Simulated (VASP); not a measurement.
# InSbHCl in VASP: further runs

The runs below take InSbHCl through single point, with PBE+D3(BJ).

Program: VASP 6.6.1. These are calculated values, not measurements. Logs are shortened: lines on timing, memory, paths and dates and some standing lists are left out, and cuts for length are marked.

### 1 The cell of the first run

The cell holds a slab with vacuum, 4 atoms: a = 4.645 Å, b = 4.645 Å, c = 18.775 Å, α = 90.00°, β = 90.00°, γ = 120.00°.

### 2 Single point, PBE+D3(BJ)

Contents of INCAR:

```
SYSTEM = InSbHCl
PREC = Accurate
ENCUT = 400
EDIFF = 1E-6
ISMEAR = 0
SIGMA = 0.05
LREAL = .FALSE.
LASPH = .TRUE.
NELM = 120
ALGO = Normal
ISIF = 2
LWAVE = .FALSE.
LCHARG = .TRUE.
LDIPOL = .TRUE.
IDIPOL = 3
DIPOL = 0.5 0.5 0.324
GGA = PE
IVDW = 12
LELF = .TRUE.
LVHAR = .TRUE.
LVACPOTAV = .TRUE.
NBANDS = 21
GGA_COMPAT = .FALSE.
NELMDL = -8
```

Contents of KPOINTS:

```
Automatic mesh
0
G
  6 6 1
  0 0 0
```

Contents of POSCAR:

```
InSbHCl
1.0
    4.6453220953      0.0000000000      0.0000000000
   -2.3226610477      4.0229669433      0.0000000000
    0.0000000000      0.0000000000     18.7745578568
In Sb Cl H
1 1 1 1
Direct
    0.3333333333      0.6666666667      0.2543100026
    0.6666666667      0.3333333333      0.2130542850
   -0.0886161893      0.0886161893      0.4141007163
    0.0886161893     -0.0886161893      0.4141007163
```

Potentials or basis: VASP PAW PBE potentials, release 64 (In_d, Sb, Cl, H).

Command:

```sh
cat potpaw_PBE.64/In_d/POTCAR potpaw_PBE.64/Sb/POTCAR potpaw_PBE.64/Cl/POTCAR potpaw_PBE.64/H/POTCAR > POTCAR
mpirun -np 1 vasp_std > vasp.out
```

OUTCAR:

```text
SYSTEM = InSbHCl
   PREC = Accurate
   ENCUT = 400
   EDIFF = 1E-6
   ISMEAR = 0
   LREAL = .FALSE.
   LASPH = .TRUE.
   NELM = 120
   ISIF = 2
   GGA = PE
   IVDW = 12
   NELMDL = -8
 IVDW          = 12

 ion  position               nearest neighbor table
   1  0.333  0.667  0.254-   2 2.79   2 2.79   2 2.79
   2  0.667  0.333  0.213-   1 2.79   1 2.79   1 2.79
   3  0.911  0.089  0.414-   4 1.43
   4  0.089  0.911  0.414-   3 1.43

  LATTYP: Found a hexagonal cell.
 ALAT       =     4.6453220953
 C/A-ratio  =     4.0416051829

  Lattice vectors:

 A1 = (   4.6453220953,   0.0000000000,   0.0000000000)
 A2 = (  -2.3226610477,   4.0229669433,   0.0000000000)
 A3 = (   0.0000000000,   0.0000000000,  18.7745578568)

Analysis of symmetry for initial positions (statically):
=====================================================================
 Subroutine PRICEL returns:
 Original cell was already a primitive cell.

 Routine SETGRP: Setting up the symmetry group for a
 hexagonal supercell.

 Subroutine GETGRP returns: Found  2 space group operations
 (whereof  2 operations were pure point group operations)
 out of a pool of 24 trial point group operations.

The static configuration has the point symmetry C_1h.

Analysis of symmetry for dynamics (positions and initial velocities):
=====================================================================
 Subroutine PRICEL returns:
 Original cell was already a primitive cell.

 Routine SETGRP: Setting up the symmetry group for a
 hexagonal supercell.

 Subroutine GETGRP returns: Found  2 space group operations
 (whereof  2 operations were pure point group operations)
 out of a pool of 24 trial point group operations.

The dynamic configuration has the point symmetry C_1h.

 Subroutine INISYM returns: Found  2 space group operations
 (whereof  2 operations are pure point group operations),
 and found     1 'primitive' translations

----------------------------------------------------------------------------------------

                                     Primitive cell

  volume of cell :     350.8585

  direct lattice vectors                    reciprocal lattice vectors
     4.645322095  0.000000000  0.000000000     0.215270326  0.124286380  0.000000000
    -2.322661048  4.022966943  0.000000000     0.000000000  0.248572761  0.000000000
[... 80 lines left out ...]
   NSW    =      0    number of steps for IOM
   IBRION =     -1    ionic relax: 0-MD 1-quasi-New 2-CG
   NFREE  =      0    steps in history (QN), initial steepest desc. (CG)
   ISIF   =      2    stress and relaxation
   ISYM   =      2    0-nonsym 1-usesym 2-fastsym
   POTIM  = 0.5000    time-step for ionic-motion
   TEBEG  =    0.0;   TEEND  =   0.0 temperature during run
   PSTRESS=    0.0 pullay stress
   NELECT =      26.0000    total number of electrons
   NUPDOWN=      -1.0000    fix difference up-down
   EMIN   =  10.00;   EMAX   =-10.00  energy-range for DOS
   EFERMI =   0.00;   METHOD = LEGACY
   ISMEAR =     0;   SIGMA  =   0.05  broadening in eV -4-tet -1-fermi 0-gaus
   EFERMI_NEDOS =   21; number of points for ismear=-14 and -15
   IALGO  =     38    algorithm
   IMIX   =      4    mixing-type and parameters
     AMIX     =   0.40;   BMIX     =  1.00
     AMIX_MAG =   1.60;   BMIX_MAG =  1.00
  volume/ion in A,a.u.               =      87.71       591.93
  Fermi-wavevector in a.u.,A,eV,Ry     =   0.687631  1.299434  6.433325  0.472836
  Thomas-Fermi vector in A             =   1.768201
   LORBIT       =      0    0 simple, 1 ext, 2 COOP (PROOUT), +10 PAW based schemes
   GGA     = PE    functional components
   LHFCALC =     F    Hartree Fock is set to
   AEXX    =    0.0000 exact exchange contribution
   IVDW    =    12    specifies the selected vdW correction
   LEPSILON=     F    determine dielectric tensor
   LRPA    =     F    only Hartree local field effects (RPA)
 non-spin polarized calculation
 Gauss-broadening in eV      SIGMA  =   0.05
  energy-cutoff  :      400.00
  volume of cell :      350.86
 maximum number of plane-waves:      6407
   NGX = 15   NGY = 15   NGZ = 61

 dipolmoment           0.000000      0.000000      0.000029 electrons x Angstroem

 number of electron      26.0000005 magnetization

 dipolmoment           0.000000      0.000000     -0.078227 electrons x Angstroem

 Free energy of the ion-electron system (eV)
  ---------------------------------------------------
  ext. energy  EPLUGINS =         0.00000000
  ---------------------------------------------------
  free energy    TOTEN  =       -12.07408747 eV

  energy without entropy =      -12.07408747  energy(sigma->0) =      -12.07408747

 E-fermi :  -1.9602     XC(G=0):  -3.2188

 val. band max:       -2.2493164478   @ k =   0.0000   0.0000   0.0000
 cond. band min:      -1.5195511043   @ k =   0.0000   0.0000   0.0000
 fundamental gap:      0.7297653436
 Fermi energy:        -1.9601504781

 k-point     1 :       0.0000    0.0000    0.0000
  band No.  band energies     occupation
      1     -18.9813      2.00000
      2     -16.4832      2.00000
      3     -16.4176      2.00000
      4     -16.4175      2.00000
      5     -16.3407      2.00000
      6     -16.3405      2.00000
[... 301 lines left out ...]
     20       4.1937      0.00000
     21       4.4134      0.00000

------------------------ aborting loop because EDIFF is reached ----------------------------------------

 Edisp (eV)   -0.45783

 E8    (eV) :    -0.2101

  FORCE on cell =-STRESS in cart. coord.  units (eV):
  Direction    XX          YY          ZZ          XY          YZ          ZX
  --------------------------------------------------------------------------------------
  -------------------------------------------------------------------------------------
  Total      -3.15116    -1.17212     0.11535     1.71390    -0.05157     0.08933
  in kB     -14.38963    -5.35242     0.52676     7.82645    -0.23551     0.40791
  external pressure =       -6.41 kB  Pullay stress =        0.00 kB

 VOLUME and BASIS-vectors are now :
 -----------------------------------------------------------------------------
  energy-cutoff  :      400.00
  volume of cell :      350.86
      direct lattice vectors                 reciprocal lattice vectors
     4.645322095  0.000000000  0.000000000     0.215270326  0.124286380  0.000000000
    -2.322661048  4.022966943  0.000000000     0.000000000  0.248572761  0.000000000
     0.000000000  0.000000000 18.774557857     0.000000000  0.000000000  0.053263571

 POSITION                                       TOTAL-FORCE (eV/Angst)
 -----------------------------------------------------------------------------------
     -0.00000      2.68198      4.77456         0.025498     -0.014721     -0.008771
      2.32266      1.34099      4.00000        -0.044199      0.025519     -0.045032
      4.02785      0.35650      7.77456         2.386104     -1.377618      0.069936
     -1.70518      3.66647      7.77456        -2.367402      1.366820     -0.016133
 -----------------------------------------------------------------------------------
    total drift:                               -0.000327      0.000189     -0.000672

  FREE ENERGIE OF THE ION-ELECTRON SYSTEM (eV)
  ---------------------------------------------------
  free  energy   TOTEN  =       -12.5319222326 eV

  energy  without entropy=      -12.5319222326  energy(sigma->0) =      -12.53192223

 vacuum level on the upper side and lower side of the slab         2.135         2.892
```

It took 1.9 min on 1 thread of Intel Xeon 8481C, shared host; peak memory 0.37 GiB.

What came out:

- Free energy: -12.5319 eV
- Largest force: 2.756 eV/Å
- Band gap on the k mesh: 0.73 eV
- Dispersion energy per atom: -0.114 eV

Forces on the atoms (eV/Å):
```
In   0.025 -0.015 -0.009
Sb  -0.044  0.026 -0.045
Cl   2.386 -1.378  0.070
H   -2.367  1.367 -0.016
```

Caveat: semilocal functionals underestimate gaps, and a narrow one can read as zero; spin-orbit coupling is left out, which moves the levels of the heavy elements.

### 3 Single point, PBE+D3(BJ)

Contents of INCAR:

```
SYSTEM = InSbHCl
PREC     = Accurate       ! precision mode
ENCUT    = 400            ! plane-wave cutoff, eV
EDIFF    = 1E-6           ! SCF threshold, eV
ISMEAR   = 0              ! smearing method
SIGMA    = 0.05           ! smearing width, eV
LREAL    = .FALSE.        ! projectors in reciprocal space
LASPH    = .TRUE.         ! aspherical terms in the spheres
NELM     = 120            ! most SCF steps
ALGO     = Normal         ! electronic algorithm
ISIF     = 2              ! what is computed and relaxed
LWAVE    = .FALSE.        ! write WAVECAR
LCHARG   = .FALSE.        ! write CHGCAR
LDIPOL   = .TRUE.       
IDIPOL   = 3            
DIPOL    = 0.5 0.5 0.313
GGA      = PE             ! functional
IVDW     = 12             ! dispersion correction
NBANDS   = 21             ! bands
GGA_COMPAT= .FALSE.      
NELMDL   = -8
```

Contents of KPOINTS:

```
regular mesh
0
G
  6 6 1
  0 0 0
```

Contents of POSCAR:

```
InSbHCl
1.0
    4.6453219063      0.0000000000      0.0000000000
   -2.3226609532      4.0229667796      0.0000000000
    0.0000000000      0.0000000000     18.7745581424
In Sb Cl H
1 1 1 1
Direct
    0.3333333333      0.6666666667      0.2543100139
    0.6666666667      0.3333333333      0.2130542817
   -0.0886161929      0.0886161929      0.3927952970
    0.0886161929     -0.0886161929      0.3927952970
```

Potentials or basis: VASP PAW PBE potentials, release 64 (In_d, Sb, Cl, H).

Command:

```sh
cat potpaw_PBE.64/In_d/POTCAR potpaw_PBE.64/Sb/POTCAR potpaw_PBE.64/Cl/POTCAR potpaw_PBE.64/H/POTCAR > POTCAR
mpirun -np 1 vasp_std > vasp.out
```

OUTCAR:

```text
SYSTEM = InSbHCl
   PREC = Accurate
   ENCUT = 400
   EDIFF = 1E-6
   ISMEAR = 0
   LREAL = .FALSE.
   LASPH = .TRUE.
   NELM = 120
   ISIF = 2
   GGA = PE
   IVDW = 12
   NELMDL = -8
 IVDW          = 12

 ion  position               nearest neighbor table
   1  0.333  0.667  0.254-   2 2.79   2 2.79   2 2.79
   2  0.667  0.333  0.213-   1 2.79   1 2.79   1 2.79
   3  0.911  0.089  0.393-   4 1.43
   4  0.089  0.911  0.393-   3 1.43

  LATTYP: Found a hexagonal cell.
 ALAT       =     4.6453219063
 C/A-ratio  =     4.0416054089

  Lattice vectors:

 A1 = (   4.6453219063,   0.0000000000,   0.0000000000)
 A2 = (  -2.3226609532,   4.0229667796,   0.0000000000)
 A3 = (   0.0000000000,   0.0000000000,  18.7745581424)

Analysis of symmetry for initial positions (statically):
=====================================================================
 Subroutine PRICEL returns:
 Original cell was already a primitive cell.

 Routine SETGRP: Setting up the symmetry group for a
 hexagonal supercell.
[... 164 lines left out ...]

 val. band max:       -2.2600178288   @ k =   0.0000   0.0000   0.0000
 cond. band min:      -1.5470608644   @ k =   0.0000   0.0000   0.0000
 fundamental gap:      0.7129569644
 Fermi energy:        -1.9794364363

 k-point     1 :       0.0000    0.0000    0.0000
  band No.  band energies     occupation
      1     -19.0576      2.00000
      2     -16.4998      2.00000
      3     -16.4358      2.00000
      4     -16.4329      2.00000
      5     -16.3569      2.00000
      6     -16.3557      2.00000
[... 301 lines left out ...]
     20       4.2590      0.00000
     21       4.4155      0.00000

------------------------ aborting loop because EDIFF is reached ----------------------------------------

 vacuum level on the upper side and lower side of the slab       (xc-potential included)        -0.447         0.386

 Edisp (eV)   -0.48978

 E8    (eV) :    -0.2251

  FORCE on cell =-STRESS in cart. coord.  units (eV):
  Direction    XX          YY          ZZ          XY          YZ          ZX
  --------------------------------------------------------------------------------------
  -------------------------------------------------------------------------------------
  Total      -2.76544    -0.87811     0.69325     1.63447    -0.14658     0.25388
  in kB     -12.62823    -4.00985     3.16567     7.46374    -0.66935     1.15935
  external pressure =       -4.49 kB  Pullay stress =        0.00 kB

 VOLUME and BASIS-vectors are now :
 -----------------------------------------------------------------------------
  energy-cutoff  :      400.00
  volume of cell :      350.86
      direct lattice vectors                 reciprocal lattice vectors
     4.645321906  0.000000000  0.000000000     0.215270334  0.124286385  0.000000000
    -2.322660953  4.022966780  0.000000000     0.000000000  0.248572771  0.000000000
     0.000000000  0.000000000 18.774558142     0.000000000  0.000000000  0.053263570

 POSITION                                       TOTAL-FORCE (eV/Angst)
 -----------------------------------------------------------------------------------
     -0.00000      2.68198      4.77456         0.030250     -0.017465     -0.113280
      2.32266      1.34099      4.00000        -0.098807      0.057046     -0.142490
      4.02785      0.35650      7.37456         2.330030     -1.345243      0.270601
     -1.70518      3.66647      7.37456        -2.261472      1.305662     -0.014832
 -----------------------------------------------------------------------------------
    total drift:                               -0.000294      0.000170     -0.000498

  FREE ENERGIE OF THE ION-ELECTRON SYSTEM (eV)
  ---------------------------------------------------
  free  energy   TOTEN  =       -12.4751240220 eV

  energy  without entropy=      -12.4751240220  energy(sigma->0) =      -12.47512402

 vacuum level on the upper side and lower side of the slab         2.088         2.908
```

It took 3.9 min on 1 thread of Intel Xeon (Emerald Rapids), shared host; peak memory 0.37 GiB.

What came out:

```
Free energy                : -12.4751 eV
Largest force              : 2.704 eV/Å
Band gap on the k mesh     : 0.71 eV
Dispersion energy per atom : -0.122 eV
```

Forces on the atoms (eV/Å):
```
In   0.030 -0.017 -0.113
Sb  -0.099  0.057 -0.142
Cl   2.330 -1.345  0.271
H   -2.261  1.306 -0.015
```

Caveat: semilocal functionals underestimate gaps, and a narrow one can read as zero; spin-orbit coupling is left out, which moves the levels of the heavy elements.
